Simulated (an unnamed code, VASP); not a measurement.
## Cd: VASP beside the unnamed code

```
CELL_PARAMETERS angstrom
-2.21367 1.87685 1.47823
1.87685 -2.21367 1.47823
4.24444 4.24444 -2.09513
ATOMIC_POSITIONS crystal
Cd 0.87480 0.12520 0.00000
Cd 0.87520 0.12480 0.50000
```

Alike in both runs: task single point; functional PBE; k mesh 15 × 15 × 7; occupations fermi-dirac, width 0.1 eV; no spin polarisation.

```csv
,VASP,unnamed code
version,VASP 6.6.1,unnamed code
potentials or method,"VASP PAW PBE potentials, release 64 (Cd)","plane waves (420 eV) with PAW, scalar-relativistic"
plane-wave cutoff (eV),520,420
valence electrons in the cell,24,40
```

```csv
,VASP,unnamed code,unnamed code less VASP
pressure (GPa),-1.3,-1.5,-0.22
"traceless stress, the component that is largest in VASP (GPa)",0.23,0.22,-0.017
```

VASP's potentials hold 24 valence electrons a cell and the unnamed code's 40, so a difference there can come from the potentials and not from the codes.

Run times:

- unnamed code: 21 s of wall time on 1 thread of an Intel Xeon Platinum 8259CL (Skylake/Cascade Lake), started by `dft run input.yaml --threads 1 --pin off --max-ram 3584MiB --backend cpu --events-out ev --progress --plain --runs-dir out`.

Each run was timed once on a host shared with other jobs, which can slow it. A run may also have computed things that aren't shown. The unnamed code was a development build.
